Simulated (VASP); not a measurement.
A run of VASP 6.6.1 is set up as follows.

The input INCAR:

```
ALGO = Normal
EDIFF = 1E-6
ENCUT = 520
GGA = PS
GGA_COMPAT = False
ISIF = 2
ISMEAR = -1
ISPIN = 2
ISYM = -1
LASPH = True
LCHARG = False
LORBIT = 11
LREAL = Auto
LWAVE = False
MAGMOM = 0 0 0 0 0 0 0 0.167 0 0 0 0 0 0 0 0.167 0 0 0 0 0 0 0 0 0 0.167 0 0 0 0 0 0 0 0 0 0 0 0 0 0 0 0 0.167 0 0 0 0 0 0 0 0 0 0 0 0 0 0 0 0 0 0.167 0 0 0 0.167
NBANDS = 172
NELECT = 261.0
NELM = 200
PREC = Accurate
SIGMA = 0.05
```

Contents of KPOINTS:

```
explicit points
1
Reciprocal
  0.25000000   0.25000000   0.25000000 1
```

The input POSCAR:

```
C
1.0
    7.1076060000      0.0000000000      0.0000000000
    0.0000000000      7.1076060000      0.0000000000
    0.0000000000      0.0000000000      7.1076060000
C
65
Direct
    0.0002020000      0.9999030000      0.0000790000
    0.0000260000      0.9998790000      0.4997640000
    0.0002020000      0.5000110000      0.9999830000
    0.0002260000      0.4998670000      0.5000510000
    0.4998730000      0.9999170000      0.9999420000
    0.4999280000      0.9999410000      0.4999430000
    0.5000430000      0.4998630000      0.0002010000
    0.4993440000      0.4092670000      0.4988700000
    0.1252630000      0.1263660000      0.1252380000
    0.1206360000      0.1220490000      0.6254830000
    0.1259540000      0.6247470000      0.1260390000
    0.1287020000      0.6241270000      0.6223060000
    0.6253400000      0.1207900000      0.1194550000
    0.6275170000      0.1197010000      0.6275990000
    0.6233020000      0.6251770000      0.1266050000
    0.6279690000      0.6554490000      0.6361850000
    0.2502450000      0.2505490000      0.0011820000
    0.2447980000      0.2402520000      0.5022270000
    0.2499900000      0.7492130000      0.9990840000
    0.2448120000      0.7600400000      0.4973640000
    0.7500300000      0.2504260000      0.9987420000
    0.7552480000      0.2397050000      0.4972460000
    0.7500390000      0.7492380000      0.0012950000
    0.7551810000      0.7596280000      0.5027130000
    0.3776680000      0.3749900000      0.1265860000
    0.3725050000      0.3451210000      0.6351480000
    0.3752900000      0.8795250000      0.1198270000
    0.3731040000      0.8807820000      0.6277420000
    0.8748250000      0.3755180000      0.1260310000
    0.8720600000      0.3761370000      0.6222630000
    0.8756160000      0.8739480000      0.1252770000
    0.8799100000      0.8780630000      0.6254370000
    0.2479790000      0.9990970000      0.2480030000
    0.2477300000      0.0009400000      0.7518380000
    0.2557920000      0.5031100000      0.2545370000
    0.2556850000      0.4964260000      0.7461980000
    0.7520960000      0.0007050000      0.2477760000
    0.7522620000      0.9989660000      0.7520770000
    0.7449930000      0.4960420000      0.2539380000
    0.7443870000      0.5034790000      0.7458710000
    0.3731690000      0.1194910000      0.3727560000
    0.3753610000      0.1210680000      0.8806970000
    0.3718520000      0.6558060000      0.3653480000
    0.3773970000      0.6253150000      0.8745040000
    0.8798990000      0.1220620000      0.3750350000
    0.8756100000      0.1262850000      0.8752860000
    0.8722380000      0.6239270000      0.3782140000
    0.8748210000      0.6247060000      0.8745420000
    0.0020050000      0.2510490000      0.2506950000
    0.9982390000      0.2511350000      0.7492520000
    0.9983390000      0.7486510000      0.2507310000
    0.0020660000      0.7486490000      0.7492890000
    0.5010660000      0.2373650000      0.2407570000
    0.4993070000      0.2374580000      0.7586600000
    0.4991380000      0.7622470000      0.2411840000
    0.5010620000      0.7624790000      0.7595070000
    0.1287430000      0.3762320000      0.3783550000
    0.1262220000      0.3755550000      0.8744500000
    0.1208590000      0.8784310000      0.3749790000
    0.1251630000      0.8740150000      0.8753360000
    0.6284170000      0.3441010000      0.3648280000
    0.6233200000      0.3750070000      0.8740830000
    0.6274670000      0.8806180000      0.3728710000
    0.6252670000      0.8793080000      0.8808930000
    0.5009310000      0.5911570000      0.4993600000
```

Potentials or basis: VASP PAW PBE potentials, release 64 (C).

The run is started by

```console
$ cat potpaw_PBE.64/C/POTCAR > POTCAR
$ mpirun -np 1 vasp_std > vasp.out
```

(1) What does it give for the largest force?

(2) Estimate the site moments.

## Answers

(1) 0.069 eV/Å.

(2) C +0.00, +0.01, -0.00, +0.20, +0.02 (each value once) μB.

Caveat: the cell carries a net charge on a neutralising background, which shifts energy and pressure; the PAW data sets were made with another functional, which shifts forces and pressure a little.

Time and hardware: the PBEsol single point behind this (65 atoms in its input) needed 4.4 min on one MPI rank of Intel Xeon Platinum 8488C (Sapphire Rapids). The host was shared with other jobs, which can slow a run.
